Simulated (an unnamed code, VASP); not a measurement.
BeS in VASP and in the unnamed code

File INCAR:

```
PREC = Accurate
ENCUT = 600
EDIFF = 1E-6
ISMEAR = 0
SIGMA = 0.01
LREAL = F
LASPH = T
NELM = 120
ALGO = Normal
ISIF = 2
LWAVE = F
LCHARG = T
GGA = CA
LELF = T
LVHAR = T
NBANDS = 11
GGA_COMPAT = F
```

The input KPOINTS:

```
regular mesh
0
Gamma
  8 8 8
```

The input POSCAR:

```
BeS
1.0
    0.0000000000      2.3980497692      2.3980497692
    2.3980497692      0.0000000000      2.3980497692
    2.3980497692      2.3980497692      0.0000000000
Be S
1 1
Direct
    0.0000000000      0.0000000000      0.0000000000
    0.2500000000      0.2500000000      0.2500000000
```

Input for the unnamed code:

```yaml
crystal:
  lattice:
    - [0.0, 2.3980497692, 2.3980497692]
    - [2.3980497692, 0.0, 2.3980497692]
    - [2.3980497692, 2.3980497692, 0.0]
  atoms:
    - { symbol: Be, position: [0.0, 0.0, 0.0] }
    - { symbol: S, position: [0.25, 0.25, 0.25] }
basis:
  ecutwfc: 420
kpoints:
  mp_grid: { grid: [8, 8, 8] }
  band_path:
    path:
      - [0.0, 0.0, 0.0]
      - [0.0, 0.0, 0.0]
      - [0.0, 0.0, 0.0]
      - [0.0, 0.0, 0.0]
      - [0.0, 0.0, 0.0]
      - [0.0, 0.0, 0.0]
      - [0.0, 0.0, 0.0]
      - [0.0, 0.0, 0.0]
      - [0.0, 0.0, 0.0]
      - [0.0, 0.0, 0.0]
      - [0.0, 0.0, 0.0]
      - [0.0, 0.0, 0.0]
      - [0.0, 0.0, 0.0]
      - [0.0, 0.0, 0.0]
      - [0.0, 0.0, 0.0]
      - [0.0, 0.0, 0.0]
      - [0.0, 0.0, 0.0]
      - [0.0, 0.0, 0.0]
      - [0.0, 0.0, 0.0]
      - [0.0, 0.0, 0.0]
      - [0.0, 0.0, 0.0]
      - [0.0, 0.0, 0.0]
      - [0.0, 0.0, 0.0]
      - [0.0, 0.0, 0.0]
      - [0.0, 0.0, 0.0]
      - [0.0, 0.0, 0.0]
      - [0.3, 0.3, 0.0]
      - [0.3166666667, 0.3166666667, 0.0]
      - [0.3333333333, 0.3333333333, 0.0]
      - [0.35, 0.35, 0.0]
      - [0.3666666667, 0.3666666667, 0.0]
      - [0.3833333333, 0.3833333333, 0.0]
      - [0.4, 0.4, 0.0]
      - [0.4166666667, 0.4166666667, 0.0]
      - [0.4333333333, 0.4333333333, 0.0]
      - [0.45, 0.45, 0.0]
      - [0.4666666667, 0.4666666667, 0.0]
      - [0.4833333333, 0.4833333333, 0.0]
      - [0.5, 0.5, 0.0]
      - [0.5, 0.5, 0.5]
      - [0.5, 0.5, 0.5]
      - [0.5, 0.5, 0.5]
      - [0.5, 0.5, 0.5]
      - [0.5, 0.5, 0.5]
      - [0.5, 0.5, 0.5]
      - [0.5, 0.5, 0.5]
      - [0.5, 0.5, 0.5]
      - [0.5, 0.5, 0.5]
      - [0.5, 0.5, 0.5]
      - [0.5, 0.5, 0.5]
      - [0.5, 0.5, 0.5]
      - [0.5, 0.5, 0.5]
    npoints: 1
hamiltonian:
  xc: lda
  pseudopotentials: { kind: paw, paw: { folder: soft_1 } }
scf:
  occupations: { method: fixed }
  n_extra_bands: 5
output:
  eigenvalues: true
```

Alike in both runs: task single point; functional LDA; k mesh 8 × 8 × 8; no spin polarisation.

|  | VASP | unnamed code |
| --- | --- | --- |
| version | VASP 6.6.1 | unnamed code |
| potentials or method | VASP PAW LDA potentials, release 64 (Be, S), cutoff 600 eV | scalar-relativistic, plane waves, PAW |
| occupations | gaussian, width 0.01 eV | fixed |
| valence electrons in the cell | 8 | 8 |

|  | VASP | unnamed code | unnamed code less VASP |
| --- | --- | --- | --- |
| gap on the k mesh at the Fermi level (eV) | 2.83 | 2.83 | -0.006 |
| least direct gap on the mesh (eV) | 5.53 | 5.50 | -0.025 |

LDA's correlation is that of Perdew and Zunger in VASP and of Perdew and Wang (1992) in the unnamed code.

Run times:

|  | VASP | unnamed code |
| --- | --- | --- |
| wall time | not given | 0.33 s |
| run on | 1 core | 4 threads |
| processor | Intel Xeon Platinum 8488C (Sapphire Rapids) | Intel Xeon 6975P-C (Granite Rapids) |
| launch command | `mpirun -np 1 vasp_std > vasp.out` | `dft run input.yaml --threads 4 --pin off --max-ram 10240MiB --backend cpu --events-out ev --progress --plain --runs-dir out` |

Each time is that of a single run on a host shared with other jobs, which can slow it. A run may also have computed things that aren't shown. The unnamed code was a development build.
